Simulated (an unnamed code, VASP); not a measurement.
Al3Ru2: VASP beside the unnamed code

```xyz
5
Lattice="-1.5387 1.5387 7.1372 1.5387 -1.5387 7.1372 1.5387 1.5387 -7.1372" Properties=species:S:1:pos:R:3 pbc="T T T"
Al    0.0000    0.0000    0.0000
Al    0.0000    0.0000   11.5072
Al    0.0000    0.0000    2.7671
Ru    0.0000    0.0000    8.6491
Ru    0.0000    0.0000    5.6252
```

Alike in both runs: functional r2SCAN; k mesh 16 × 16 × 16; occupations gaussian, width 0.1 eV; no spin polarisation.

The unnamed code relaxed the structure, and its values are those at the end. VASP's run is a single point on that final structure, the one shown.

|  | VASP | unnamed code |
| --- | --- | --- |
| version | VASP 6.6.1 | unnamed code |
| potentials or method | VASP PAW PBE potentials, release 64 (Al, Ru_pv) | scalar-relativistic, plane waves, PAW |
| plane-wave cutoff (eV) | 520 | 500 |
| valence electrons in the cell | 37 | 41 |

The unnamed code gave:

```
gap on the k mesh at the Fermi level (eV) : none
pressure (GPa)                            : 0.0
rms of the force components (eV/Å)        : 0.000
```

Question: Which values does VASP return?

Answer: gap on the k mesh at the Fermi level (eV): none; pressure (GPa): 0.0; rms of the force components (eV/Å): 0.008.

VASP's potentials were made for PBE, not for r2SCAN. A gap of «none» marks a metal or a gap that the smearing closes. VASP's potentials hold 37 valence electrons a cell and the unnamed code's 41, so a difference there can come from the potentials and not from the codes.

Cost of the runs:

- unnamed code: 5.9 min of wall time on 1 thread of an AMD EPYC 7R43 (Zen 3), started by `dft run input.yaml --threads 1 --pin off --max-ram 2560MiB --backend cpu --events-out ev --progress --plain --runs-dir out`.

Each time is that of a single run on a host shared with other jobs, which can slow it. The unnamed code's time covers its whole relaxation, of 4 steps. The unnamed code was a development build.
